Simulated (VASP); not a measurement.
# MgO2 (I4/mcm) in VASP: notebook

The runs below take MgO2 through relaxation of cell and atoms, single point, with PBE.

All numbers are computed with VASP 6.6.1; they aren't measurements. Logs are shortened: lines on timing, memory, paths and dates and some standing lists are left out, and cuts for length are marked.

**1. The cell of the first run**

The structure is tetragonal, space group I4/mcm (No. 140). The conventional cell has a = 4.472 Å, b = 4.472 Å, c = 5.180 Å, α = 90.00°, β = 90.00°, γ = 90.00°. Mg (site symmetry 422) has 8 O at 2.21 Å and 2 Mg at 2.59 Å within 2.9 Å. Within 1.9 Å of O (site symmetry m2m) lie 1 O at 1.46 Å.

**2. Relaxation of cell and atoms, PBE, target pressure 93.5 GPa, at which the enthalpy is minimised**

Contents of INCAR:

```
SYSTEM = MgO2
ALGO = Normal
EDIFF = 1E-7
EDIFFG = -0.05
ENCUT = 840
GGA = PE
GGA_COMPAT = .False.
IBRION = 2
ISIF = 3
ISMEAR = 0
LASPH = .True.
LCHARG = .False.
LREAL = .False.
LWAVE = .False.
NELM = 120
NELMIN = 4
NSW = 80
PREC = Accurate
PSTRESS = 935.0
SIGMA = 0.1
```

Contents of KPOINTS:

```
k-points
0
Gamma
  6 6 6
  0 0 0
```

Contents of POSCAR:

```
MgO2
1.0
   -2.2358364300      2.2358364300      2.5899110000
    2.2358364300     -2.2358364300      2.5899110000
    2.2358364300      2.2358364300     -2.5899110000
Mg O
2 4
Direct
    0.2500000000      0.2500000000      0.0000000000
    0.7500000000      0.7500000000      0.0000000000
    0.1151000000      0.6151000000      0.7302000000
    0.6151000000      0.8849000000      0.5000000000
    0.8849000000      0.3849000000      0.2698000000
    0.3849000000      0.1151000000      0.5000000000
```

Potentials or basis: VASP PAW PBE potentials, release 64 (Mg_sv, O).

Launch:

```bash
> cat potpaw_PBE.64/Mg_sv/POTCAR potpaw_PBE.64/O/POTCAR > POTCAR
> mpirun -np 1 vasp_std > vasp.out
```

OUTCAR:

```text
SYSTEM = MgO2
   EDIFF = 1E-7
   EDIFFG = -0.05
   ENCUT = 840
   GGA = PE
   IBRION = 2
   ISIF = 3
   ISMEAR = 0
   LASPH = .True.
   LREAL = .False.
   NELM = 120
   NELMIN = 4
   NSW = 80
   PREC = Accurate
   PSTRESS = 935.0

 ion  position               nearest neighbor table
   1  0.250  0.250  0.000-
   2  0.750  0.750  0.000-
   3  0.115  0.615  0.730-   5 1.46
   4  0.615  0.885  0.500-   6 1.46
   5  0.885  0.385  0.270-   3 1.46
   6  0.385  0.115  0.500-   4 1.46

  LATTYP: Found a body centered tetragonal cell.
 ALAT       =     4.4716728600
 C/A-ratio  =     1.1583633602

  Lattice vectors:

 A1 = (  -2.2358364300,   2.2358364300,   2.5899110000)
 A2 = (   2.2358364300,  -2.2358364300,   2.5899110000)
 A3 = (   2.2358364300,   2.2358364300,  -2.5899110000)

Analysis of symmetry for initial positions (statically):
=====================================================================
 Subroutine PRICEL returns:
 Original cell was already a primitive cell.

 Routine SETGRP: Setting up the symmetry group for a
 body centered tetragonal supercell.

 Subroutine GETGRP returns: Found 16 space group operations
 (whereof  8 operations were pure point group operations)
 out of a pool of 16 trial point group operations.

The static configuration has the point symmetry C_4h.
 The point group associated with its full space group is D_4h.

Analysis of symmetry for dynamics (positions and initial velocities):
=====================================================================
 Subroutine PRICEL returns:
 Original cell was already a primitive cell.

 Routine SETGRP: Setting up the symmetry group for a
 body centered tetragonal supercell.

 Subroutine GETGRP returns: Found 16 space group operations
 (whereof  8 operations were pure point group operations)
 out of a pool of 16 trial point group operations.

The dynamic configuration has the point symmetry C_4h.
 The point group associated with its full space group is D_4h.

 Subroutine INISYM returns: Found 16 space group operations
 (whereof  8 operations are pure point group operations),
 and found     1 'primitive' translations

----------------------------------------------------------------------------------------

                                     Primitive cell

  volume of cell :      51.7875

  direct lattice vectors                    reciprocal lattice vectors
    -2.235836430  2.235836430  2.589911000     0.000000000  0.223629955  0.193056827
     2.235836430 -2.235836430  2.589911000     0.223629955  0.000000000  0.193056827
     2.235836430  2.235836430 -2.589911000     0.223629955  0.223629955  0.000000000

  length of vectors
     4.087244557  4.087244557  4.087244557     0.295434079  0.295434079  0.316260515

  position of ions in fractional coordinates (direct lattice)
     0.250000000  0.250000000  0.000000000
     0.750000000  0.750000000  0.000000000
     0.115100000  0.615100000  0.730200000
     0.615100000  0.884900000  0.500000000
     0.884900000  0.384900000  0.269800000
     0.384900000  0.115100000  0.500000000

  ion indices of the primitive-cell ions
   primitive index   ion index
                 1           1
                 2           2
                 3           3
                 4           4
                 5           5
                 6           6

----------------------------------------------------------------------------------------

 KPOINTS: k-points

Automatic generation of k-mesh.
 Grid dimensions read from file:
 generate k-points for:    6    6    6

 Generating k-lattice:

  Cartesian coordinates                     Fractional coordinates (reciprocal lattice)
     0.000000000  0.037271659  0.032176138     0.166666667  0.000000000  0.000000000
     0.037271659  0.000000000  0.032176138     0.000000000  0.166666667  0.000000000
     0.037271659  0.037271659  0.000000000     0.000000000  0.000000000  0.166666667

  Length of vectors
     0.049239013  0.049239013  0.052710086

  Shift w.r.t. Gamma in fractional coordinates (k-lattice)
     0.000000000  0.000000000  0.000000000

 Subroutine IBZKPT returns following result:
 ===========================================

 Found     30 irreducible k-points:

 Following reciprocal coordinates:
            Coordinates               Weight
  0.000000  0.000000  0.000000      1.000000
  0.166667  0.000000 -0.000000      8.000000
  0.333333  0.000000  0.000000      8.000000
  0.500000 -0.000000  0.000000      4.000000
  0.166667  0.166667 -0.000000      8.000000
  0.333333  0.166667  0.000000     16.000000
[... 16 lines left out ...]
 -0.333333 -0.333333  0.166667      8.000000
 -0.166667 -0.333333  0.166667      8.000000
 [... further k-points ...]
   k-points           NKPTS =     30   k-points in BZ     NKDIM =     30   number of bands    NBANDS=     26
   number of dos      NEDOS =    301   number of ions     NIONS =      6
   total plane-waves  NPLWV =  64000
   dimension x,y,z NGX =    40 NGY =   40 NGZ =   40
   dimension x,y,z NGXF=    80 NGYF=   80 NGZF=   80
   ions per type =               2   4
   NGX,Y,Z   is equivalent  to a cutoff of  16.27, 16.27, 16.27 a.u.
   NGXF,Y,Z  is equivalent  to a cutoff of  32.54, 32.54, 32.54 a.u.
 SYSTEM =  MgO2
   PREC   = accura    normal or accurate (medium, high low for compatibility)
   ISTART =      0    job   : 0-new  1-cont  2-samecut
   ICHARG =      2    charge: 1-file 2-atom 10-const
   ISPIN  =      1    spin polarized calculation?
   LNONCOLLINEAR =      F non collinear calculations
   LSORBIT =      F    spin-orbit coupling
   LASPH  =      T    aspherical Exc in radial PAW
   ENCUT  =  840.0 eV  61.74 Ry    7.86 a.u.   9.66  9.66  9.66*2*pi/ulx,y,z
   NELM   =    120;   NELMIN=  4; NELMDL= -5     # of ELM steps
   EDIFF  = 0.1E-06   stopping-criterion for ELM
   LREAL  =      F    real-space projection
   EDIFFG = -.5E-01   stopping-criterion for IOM
   NSW    =     80    number of steps for IOM
   IBRION =      2    ionic relax: 0-MD 1-quasi-New 2-CG
   NFREE  =      1    steps in history (QN), initial steepest desc. (CG)
   ISIF   =      3    stress and relaxation
   ISYM   =      2    0-nonsym 1-usesym 2-fastsym
   POTIM  = 0.5000    time-step for ionic-motion
   TEBEG  =    0.0;   TEEND  =   0.0 temperature during run
   PSTRESS=  935.0 pullay stress
   NELECT =      44.0000    total number of electrons
   NUPDOWN=      -1.0000    fix difference up-down
   EMIN   =  10.00;   EMAX   =-10.00  energy-range for DOS
   EFERMI =   0.00;   METHOD = LEGACY
   ISMEAR =     0;   SIGMA  =   0.10  broadening in eV -4-tet -1-fermi 0-gaus
   EFERMI_NEDOS =   21; number of points for ismear=-14 and -15
   IALGO  =     38    algorithm
   IMIX   =      4    mixing-type and parameters
     AMIX     =   0.40;   BMIX     =  1.00
     AMIX_MAG =   1.60;   BMIX_MAG =  1.00
  volume/ion in A,a.u.               =       8.63        58.25
  Fermi-wavevector in a.u.,A,eV,Ry     =   1.550544  2.930103 32.710946  2.404187
  Thomas-Fermi vector in A             =   2.655192
   LORBIT       =      0    0 simple, 1 ext, 2 COOP (PROOUT), +10 PAW based schemes
   GGA     = PE    functional components
   LHFCALC =     F    Hartree Fock is set to
   AEXX    =    0.0000 exact exchange contribution
   IVDW    =     0    specifies the selected vdW correction
   LEPSILON=     F    determine dielectric tensor
   LRPA    =     F    only Hartree local field effects (RPA)
 conjugate gradient relaxation of ions
 non-spin polarized calculation
 Gauss-broadening in eV      SIGMA  =   0.10
  energy-cutoff  :      840.00
  volume of cell :       51.79
 maximum number of plane-waves:      2882
 NGX is ok and might be reduce to    40
   NGX = 19   NGY = 19   NGZ = 19

--------------------------------------- Ionic step        1  -------------------------------------------

 number of electron      44.0000023 magnetization

 Free energy of the ion-electron system (eV)
  ---------------------------------------------------
  ext. energy  EPLUGINS =         0.00000000
  ---------------------------------------------------
  free energy    TOTEN  =       -31.53267280 eV

  energy without entropy =      -31.53267280  energy(sigma->0) =      -31.53267280

------------------------ aborting loop because EDIFF is reached ----------------------------------------

  FORCE on cell =-STRESS in cart. coord.  units (eV):
  Direction    XX          YY          ZZ          XY          YZ          ZX
  --------------------------------------------------------------------------------------
  -------------------------------------------------------------------------------------
  Total       -0.2841755     -0.2841755      6.1736538      0.0000000      0.0000000      0.0000000
  in kB       -8.7916879     -8.7916879    190.9976263      0.0000000      0.0000000      0.0000000
  external PRESSURE =    -877.1952499 kB  Pullay stress =     935.0000000 kB
[... 27 lines left out ...]
  enthalpy is  TOTEN    =        -1.3104838667 eV   P V=       30.2221889349

--------------------------------------- Ionic step        2  -------------------------------------------

 number of electron      44.0000005 magnetization

 E-fermi :  17.8564     XC(G=0): -16.3526

 val. band max:       17.1716374268   @ k =   0.5000   0.5000   0.5000
 cond. band min:      24.0362997319   @ k =   0.0000   0.0000   0.0000
 fundamental gap:      6.8646623051
 Fermi energy:        17.8563858454

 k-point     1 :       0.0000    0.0000    0.0000
  band No.  band energies     occupation
      1     -58.9897      2.00000
      2     -58.6444      2.00000
      3     -26.3295      2.00000
      4     -25.7225      2.00000
      5     -25.7225      2.00000
      6     -25.5443      2.00000
[... 685 lines left out ...]
     25      29.4748      0.00000
     26      30.4552      0.00000

 [... further k-points ...]

------------------------ aborting loop because EDIFF is reached ----------------------------------------

  FORCE on cell =-STRESS in cart. coord.  units (eV):
  Direction    XX          YY          ZZ          XY          YZ          ZX
  --------------------------------------------------------------------------------------
  -------------------------------------------------------------------------------------
  Total      109.0958624    109.0958624     76.1172602      0.0000000      0.0000000      0.0000000
  in kB     7345.9561835   7345.9561835   5125.3461491      0.0000000      0.0000000      0.0000000
  external PRESSURE =    5670.7528387 kB  Pullay stress =     935.0000000 kB
[... 63 lines left out ...]
  FREE ENERGIE OF THE ION-ELECTRON SYSTEM (eV)
  ---------------------------------------------------
  free  energy   TOTEN  =       -29.1878108802 eV

  energy  without entropy=      -29.1878108802  energy(sigma->0) =      -29.18781088

  enthalpy is  TOTEN    =        -5.5436055583 eV   P V=       23.6442053218

[... ionic steps 4 to 8 ...]

--------------------------------------- Ionic step        9  -------------------------------------------

 number of electron      43.9999993 magnetization

------------------------ aborting loop because EDIFF is reached ----------------------------------------

  FORCE on cell =-STRESS in cart. coord.  units (eV):
  Direction    XX          YY          ZZ          XY          YZ          ZX
  --------------------------------------------------------------------------------------
  -------------------------------------------------------------------------------------
  Total       20.7301680     20.7301680     21.5241129      0.0000000     -0.0000000      0.0000000
  in kB      848.0484159    848.0484159    880.5278271      0.0000000     -0.0000000      0.0000000
  external PRESSURE =     -76.1251137 kB  Pullay stress =     935.0000000 kB
[... 69 lines left out ...]
  enthalpy is  TOTEN    =        -5.9514786290 eV   P V=       22.5033372431

--------------------------------------- Ionic step       11  -------------------------------------------

 number of electron      43.9999997 magnetization

 Free energy of the ion-electron system (eV)
  ---------------------------------------------------
  ext. energy  EPLUGINS =         0.00000000
  ---------------------------------------------------
  free energy    TOTEN  =       -28.45095236 eV

  energy without entropy =      -28.45095236  energy(sigma->0) =      -28.45095236

 E-fermi :   8.6370     XC(G=0): -13.2720

 val. band max:        8.1165473295   @ k =   0.5000   0.5000   0.5000
 cond. band min:      11.8160031189   @ k =  -0.3333   0.1667  -0.0000
 fundamental gap:      3.6994557894
 Fermi energy:         8.6370233021

 k-point     1 :       0.0000    0.0000    0.0000
  band No.  band energies     occupation
      1     -66.0026      2.00000
      2     -65.9436      2.00000
      3     -32.9870      2.00000
      4     -32.7238      2.00000
      5     -32.7238      2.00000
      6     -32.7102      2.00000
[... 685 lines left out ...]
     25      18.9751      0.00000
     26      20.2069      0.00000

 [... further k-points ...]

------------------------ aborting loop because EDIFF is reached ----------------------------------------

  FORCE on cell =-STRESS in cart. coord.  units (eV):
  Direction    XX          YY          ZZ          XY          YZ          ZX
  --------------------------------------------------------------------------------------
  -------------------------------------------------------------------------------------
  Total       22.4317292     22.4317292     22.5911583      0.0000000      0.0000000      0.0000000
  in kB      932.2229299    932.2229299    938.8485227      0.0000000      0.0000000      0.0000000
  external PRESSURE =      -0.5685392 kB  Pullay stress =     935.0000000 kB
[... 21 lines left out ...]
  FREE ENERGIE OF THE ION-ELECTRON SYSTEM (eV)
  ---------------------------------------------------
  free  energy   TOTEN  =       -28.4509523591 eV

  energy  without entropy=      -28.4509523591  energy(sigma->0) =      -28.45095236

  enthalpy is  TOTEN    =        -5.9523995687 eV   P V=       22.4985527904

 reached required accuracy - stopping structural energy minimisation
```

Wall time 20 min (1 thread of AMD EPYC, shared host); peak memory 0.25 GiB.

Results:

```yaml
Free_energy: -28.4510 eV
Relaxed_volume: 6.43 Å³/atom
Relaxed_cell: a = 3.710 Å, b = 3.710 Å, c = 3.710 Å, α = 114.33°, β = 114.33°, γ = 100.14°
Space_group_after_relaxing_to_0.1_Å: I4/mcm (No. 140)
Energy_change_on_relaxing_the_run_minimises_the_enthalpy: +513.6 meV/atom
Ionic_steps: 11
Pressure_after_relaxing: 93.4 GPa
Largest_force_after_relaxing: 0.026 eV/Å
Band_gap_on_the_k_mesh: 3.70 eV (least direct gap 4.61 eV)
```

Forces in eV/Å, atoms in the order of the input:
```
Mg   0.000  0.000  0.000
Mg   0.000  0.000  0.000
O   -0.018 -0.018  0.000
O    0.018 -0.018  0.000
O    0.018  0.018  0.000
O   -0.018  0.018  0.000
```

Stress tensor (GPa, compression positive):
```
93.22  0.00  0.00
 0.00 93.22  0.00
 0.00  0.00 93.88
```

The path:
| step | energy change (eV) | largest force (eV/Å) | pressure (GPa) | volume (Å³) |
| --- | --- | --- | --- | --- |
| 1 | 0.0000 | 1.0931 | 5.78 | 51.79 |
| 2 | 30.0795 | 7.2022 | 660.58 | 23.79 |
| 3 | 2.3449 | 3.4065 | 76.55 | 40.52 |
| 4 | 2.9145 | 3.6200 | 89.32 | 39.37 |
| 5 | 3.2903 | 3.7489 | 97.56 | 38.70 |
| 6 | 6.1038 | 4.5065 | 129.83 | 36.20 |
| 7 | 3.3922 | 0.0964 | 99.97 | 38.04 |
| 8 | 3.3844 | 0.1575 | 99.86 | 38.05 |
| 9 | 2.7398 | 0.0594 | 85.89 | 39.16 |
| 10 | 3.0779 | 0.0549 | 93.25 | 38.56 |
| 11 | 3.0817 | 0.0259 | 93.44 | 38.55 |

Final structure:
```
CELL_PARAMETERS angstrom
-2.01175 2.01175 2.38147
2.01175 -2.01175 2.38147
2.01175 2.01175 -2.38147
ATOMIC_POSITIONS crystal
Mg 0.25000 0.25000 0.00000
Mg 0.75000 0.75000 0.00000
O 0.12433 0.62433 0.74866
O 0.62433 0.87567 0.50000
O 0.87567 0.37567 0.25134
O 0.37567 0.12433 0.50000
```

Caveat: the cell is relaxed towards a set pressure, so the run minimises the enthalpy, not the energy; the volume moved by over 15 % at a fixed basis, so the end points are rough; the relaxation stopped at a loose force limit of 0.05 eV/Å, so its end isn't a converged minimum. A k mesh can miss the band edges.

**3. Single point, PBE**

This run uses another cell than the first one, of 6.41 Å³/atom.

Contents of INCAR:

```
PREC = Accurate ; ENCUT = 840
EDIFF = 1E-6 ; ISMEAR = 0
SIGMA = 0.1 ; LREAL = False
LASPH = True ; NELM = 120
ALGO = Normal ; ISIF = 2
LWAVE = False ; LCHARG = False
GGA = PE ; NBANDS = 31
GGA_COMPAT = False
```

Contents of KPOINTS:

```
regular mesh
0
Gamma
  8 8 8
```

Contents of POSCAR:

```
MgO2
1.0
   -2.0093401352      2.0093401352      2.3807203008
    2.0093401352     -2.0093401352      2.3807203008
    2.0093401352      2.0093401352     -2.3807203008
Mg O
2 4
Direct
    0.2500000000      0.2500000000      0.0000000000
    0.7500000000      0.7500000000      0.0000000000
    0.1239132436      0.6239132436      0.7478264872
    0.6239132436      0.8760867564      0.5000000000
    0.8760867564      0.3760867564      0.2521735128
    0.3760867564      0.1239132436      0.5000000000
```

Potentials or basis: VASP PAW PBE potentials, release 64 (Mg_sv, O).

Launch:

```bash
> cat potpaw_PBE.64/Mg_sv/POTCAR potpaw_PBE.64/O/POTCAR > POTCAR
> mpirun -np 1 vasp_std > vasp.out
```

Wall time 1.7 min (1 thread of Intel Xeon Platinum 8259CL at 2.50GHz (Skylake/Cascade Lake), shared host); peak memory 0.26 GiB.

The run converged. Its results:

| Quantity | Value |
| --- | --- |
| Free energy | -28.3697 eV |
| Pressure | 94.7 GPa |
| Largest force | 0.161 eV/Å |
| Band gap on the k mesh | 3.75 eV (least direct gap 4.72 eV) |

Forces in eV/Å, atoms in the order of the input:
```
Mg   0.000  0.000  0.000
Mg   0.000  0.000  0.000
O    0.114  0.114  0.000
O   -0.114  0.114  0.000
O   -0.114 -0.114  0.000
O    0.114 -0.114  0.000
```

Stress tensor (GPa, compression positive):
```
95.04  0.00  0.00
 0.00 95.04  0.00
 0.00  0.00 93.97
```

Levels at points of the mesh, in eV from the valence-band top:
```tsv
k point	band 20	band 21	band 22	band 23	band 24	band 25
(0.00, 0.00, 0.00)	-3.79	-3.79	-0.51	5.17	5.17	8.14
(0.50, 0.00, 0.00)	-2.80	-2.34	-2.34	3.87	3.87	10.94
(0.50, 0.50, 0.00)	-2.79	-2.51	-1.60	4.51	4.92	10.49
(0.50, 0.50, 0.50)	-1.63	-1.63	0.00	4.94	4.94	12.14
```

Caveat: the cell stands under pressure. A k mesh can miss the band edges.
